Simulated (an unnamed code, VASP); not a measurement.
Two plane-wave programs on ZnO

Contents of INCAR:

```
  PREC = Accurate
  ENCUT = 1340
  EDIFF = 1E-6
  ISMEAR = -1
  SIGMA = 0.05
  LREAL = F
  LASPH = T
  NELM = 120
  ALGO = Normal
  ISIF = 2
  LWAVE = F
  LCHARG = F
  GGA = LIBXC
  LIBXC1 = GGA_X_B88
  LIBXC2 = GGA_C_PBE
  NBANDS = 26
  GGA_COMPAT = F
```

KPOINTS

```
Automatic mesh
0
Gamma
  9 9 5
```

Contents of POSCAR:

```
ZnO
1.0
    3.2053930491      0.0000000000      0.0000000000
   -1.6026965246      2.7759518096      0.0000000000
    0.0000000000      0.0000000000      5.1353529565
Zn O
2 2
Direct
    0.6666666667      0.3333333333      0.0000000000
    0.3333333333      0.6666666667      0.5000000000
    0.3333333333      0.6666666667      0.8790100000
    0.6666666667      0.3333333333      0.3790100000
```

Contents of input.yaml:

```yaml
crystal:
  lattice:
    - [3.2053930491, 0.0, 0.0]
    - [-1.6026965246, 2.7759518096, 0.0]
    - [0.0, 0.0, 5.1353529565]
  atoms:
    - { symbol: Zn, position: [0.6666666667, 0.3333333333, 0.0] }
    - { symbol: Zn, position: [0.3333333333, 0.6666666667, 0.5] }
    - { symbol: O, position: [0.3333333333, 0.6666666667, 0.87901] }
    - { symbol: O, position: [0.6666666667, 0.3333333333, 0.37901] }
hamiltonian:
  xc: { exchange: b88, correlation: pbe }
  pseudopotentials: { kind: paw }
kpoints:
  mp_grid: { grid: [9, 9, 5] }
scf:
  occupations: { method: fermi_dirac, width: 0.05 }
output:
  forces: true
  stress: true
  eigenvalues: true
  write_density: true
  write_potential: true
  elf: true
  volumetric_format: npy
```

Alike in both runs: task single point; functional b88 exchange, pbe correlation; k mesh 9 × 9 × 5; occupations fermi-dirac, width 0.05 eV; no spin polarisation.

|  | VASP | unnamed code |
| --- | --- | --- |
| version | VASP 6.6.1 | unnamed code |
| potentials or method | VASP PAW PBE potentials, release 64 (Zn, O_h) | unnamed-code PAW |
| plane-wave cutoff (eV) | 1340 | 420 |
| valence electrons in the cell | 36 | 36 |

|  | VASP | unnamed code | unnamed code less VASP |
| --- | --- | --- | --- |
| gap on the k mesh at the Fermi level (eV) | 0.87 | 0.88 | +0.007 |
| least direct gap on the mesh (eV) | 0.87 | 0.88 | +0.007 |
| pressure (GPa) | 12.1 | 11.1 | -0.95 |
| traceless stress, the component that is largest in VASP (GPa) | 1.32 | 1.28 | -0.037 |
| rms of the force components (eV/Å) | 0.050 | 0.048 | -0.0020 |

VASP's potentials were made for PBE, not for b88 exchange, pbe correlation. Atom by atom the forces differ by 0.002 eV/Å (rms over components).

Noted on the unnamed code's run: odd divisions of the mesh miss points on the zone boundary, where band edges often lie, so the gap on the mesh can be too wide.

Run times:

- unnamed code: 2.6 s of wall time on 2 threads of an Arm Neoverse V1, started by `dft run input.yaml --threads 2 --pin off --max-ram 5120MiB --backend cpu --events-out ev --progress --plain --runs-dir out`.

Each time is that of a single run on a shared host, so it is rough. A time includes anything else that the run computed. The unnamed code was a development build. These times show the scale of the cost.
